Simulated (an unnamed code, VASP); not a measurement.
## Two plane-wave programs on TiS2

Contents of POSCAR:

```
TiS2
1.0
    3.4106015401      0.0000000000      0.0000000000
   -1.7053007700      2.9536675759      0.0000000000
    0.0000000000      0.0000000000      5.7387202278
Ti S
1 2
Direct
    0.0000000000      0.0000000000      0.0000000000
    0.3333333333      0.6666666667      0.2449123195
    0.6666666667      0.3333333333      0.7550876805
```

The input INCAR.step1:

```
SYSTEM = TiS2
PREC     = Accurate       ! precision mode
ENCUT    = 400            ! plane-wave cutoff, eV
EDIFF    = 1E-5           ! SCF threshold, eV
ISMEAR   = -1             ! smearing method
SIGMA    = 0.02           ! smearing width, eV
LREAL    = .FALSE.        ! projectors in reciprocal space
LASPH    = .TRUE.         ! aspherical terms in the spheres
NELM     = 120            ! most SCF steps
ALGO     = Normal         ! electronic algorithm
ISIF     = 2              ! what is computed and relaxed
LWAVE    = .TRUE.         ! write WAVECAR
LCHARG   = .FALSE.        ! write CHGCAR
GGA      = PE             ! functional
NBANDS   = 19             ! bands
GGA_COMPAT= .FALSE.
```

The input INCAR.step2:

```
SYSTEM = TiS2
PREC     = Accurate       ! precision mode
ENCUT    = 400            ! plane-wave cutoff, eV
EDIFF    = 1E-6           ! SCF threshold, eV
ISMEAR   = -1             ! smearing method
SIGMA    = 0.02           ! smearing width, eV
LREAL    = .FALSE.        ! projectors in reciprocal space
LASPH    = .TRUE.         ! aspherical terms in the spheres
NELM     = 120            ! most SCF steps
ALGO     = Normal         ! electronic algorithm
ISIF     = 2              ! what is computed and relaxed
LWAVE    = .FALSE.        ! write WAVECAR
LCHARG   = .FALSE.        ! write CHGCAR
GGA      = PE             ! functional
LHFCALC  = .TRUE.         ! exact exchange
HFSCREEN = 0.2079         ! screening, 1/A
PRECFOCK = Normal       
ISTART   = 1            
NBANDS   = 19             ! bands
GGA_COMPAT= .FALSE.
```

File KPOINTS:

```
regular mesh
0
G
  6 6 4
  0 0 0
```

Input for the unnamed code:

```yaml
crystal:
  lattice:
    - [3.4106015401, 0.0, 0.0]
    - [-1.70530077, 2.9536675759, 0.0]
    - [0.0, 0.0, 5.7387202278]
  atoms:
    - { symbol: Ti, position: [0.0, 0.0, 0.0] }
    - { symbol: S, position: [0.3333333333, 0.6666666667, 0.2449123195] }
    - { symbol: S, position: [0.6666666667, 0.3333333333, 0.7550876805] }
kpoints:
  mp_grid: { grid: [6, 6, 4] }
  band_path:
    path:
      - [0.0, 0.0, 0.0]
      - [0.5, 0.0, 0.0]
      - [0.3333333333, 0.3333333333, 0.0]
      - [0.0, 0.0, 0.5]
      - [0.5, 0.0, 0.5]
      - [0.3333333333, 0.3333333333, 0.5]
      - [0.0, 0.5, 0.5]
    npoints: 1
hamiltonian:
  xc: hse06
scf:
  occupations: { method: fermi_dirac, width: 0.02 }
  n_extra_bands: 4
output:
  forces: true
  stress: true
  eigenvalues: true
```

Alike in both runs: task single point; functional HSE06; k mesh 6 × 6 × 4; occupations fermi-dirac, width 0.02 eV; no spin polarisation.

```csv
,VASP,unnamed code
version,VASP 6.6.1,unnamed code
potentials or method,"VASP PAW PBE potentials, release 64 (Ti_sv, S)","plane waves, PAW"
plane-wave cutoff (eV),400,420
valence electrons in the cell,24,24
```

```csv
,VASP,unnamed code,unnamed code less VASP
pressure (GPa),-0.4,0.0,+0.39
"traceless stress, the component that is largest in VASP (GPa)",0.32,0.26,-0.059
rms of the force components (eV/Å),0.111,0.112,+0.0015
```

Atom by atom the forces differ by 0.002 eV/Å (rms over components). The unnamed code's warnings: stress exchange threshold loose, stress scf threshold loose.

How long it took:

|  | unnamed code | VASP |
| --- | --- | --- |
| wall time | 6.9 min | not given |
| run on | 2 threads | 1 core |
| processor | not recorded | virtual AMD Turin |
| launch command | `dft run input.yaml --threads 2 --pin off --max-ram 2211MiB --backend cpu --events-out ev --progress --plain --runs-dir out` | `mpirun -np 1 vasp_std > vasp.out` |

Each run was timed once on a host shared with other jobs, which can slow it. A time includes anything else that the run computed. The unnamed code was a development build.
